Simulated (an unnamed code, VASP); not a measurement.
**AlAs: VASP beside the unnamed code**

File INCAR:

```
SYSTEM = AlAs
PREC = Accurate
ENCUT = 500
EDIFF = 1E-6
ISMEAR = 0
SIGMA = 0.05
LREAL = .FALSE.
LASPH = .TRUE.
NELM = 120
ALGO = Normal
ISIF = 2
LWAVE = .FALSE.
LCHARG = .TRUE.
GGA = PE
LELF = .TRUE.
LVHAR = .TRUE.
NBANDS = 11
GGA_COMPAT = .FALSE.
```

File KPOINTS:

```
regular mesh
0
G
  8 8 8
  0 0 0
```

File POSCAR:

```
AlAs
1.0
    0.0000000000      2.9115075758      2.9115075758
    2.9115075758      0.0000000000      2.9115075758
    2.9115075758      2.9115075758      0.0000000000
Al As
1 1
Direct
    0.0000000000      0.0000000000      0.0000000000
    0.7500000000      0.7500000000      0.7500000000
```

Input for the unnamed code:

```yaml
crystal:
  lattice:
    - [0.0, 2.9115075758, 2.9115075758]
    - [2.9115075758, 0.0, 2.9115075758]
    - [2.9115075758, 2.9115075758, 0.0]
  atoms:
    - { symbol: Al, position: [0.0, 0.0, 0.0] }
    - { symbol: As, position: [0.75, 0.75, 0.75] }
basis:
  ecutwfc: 420
kpoints:
  mp_grid: { grid: [8, 8, 8] }
hamiltonian:
  xc: pbe
  pseudopotentials: { kind: paw, paw: { folder: soft_1 } }
scf:
  occupations: { method: gaussian, width: 0.05 }
  initial_density: { chi_scale: 0.0 }
output:
  forces: true
  eigenvalues: true
  stress: true
```

Alike in both runs: task single point; functional PBE; k mesh 8 × 8 × 8; occupations gaussian, width 0.05 eV; no spin polarisation.

```csv
,VASP,unnamed code
version,VASP 6.6.1,unnamed code
potentials or method,"VASP PAW PBE potentials, release 64 (Al, As), cutoff 500 eV","scalar-relativistic, plane waves, PAW"
valence electrons in the cell,8,18
```

|  | VASP | unnamed code | unnamed code less VASP |
| --- | --- | --- | --- |
| gap on the k mesh at the Fermi level (eV) | 1.40 | 1.40 | -0.002 |
| pressure (GPa) | -2.8 | -3.0 | -0.13 |

The functional is the same, so the differences come from potentials, cutoffs and numerics. VASP's potentials hold 8 valence electrons a cell and the unnamed code's 18, so a difference there can come from the potentials and not from the codes.

Run times:

|  | VASP | unnamed code |
| --- | --- | --- |
| wall time | not given | 3.5 s |
| run on | 1 core | 1 thread |
| processor | Intel Xeon 6975P-C (Granite Rapids) | Arm Neoverse N1 |
| launch command | `mpirun -np 1 vasp_std > vasp.out` | `dft run input.yaml --threads 1 --pin off --max-ram 2048MiB --backend cpu --events-out ev --progress --plain --runs-dir out` |

Each time is that of a single run on a shared host, so it is rough. A time includes anything else that the run computed. The unnamed code was a development build.
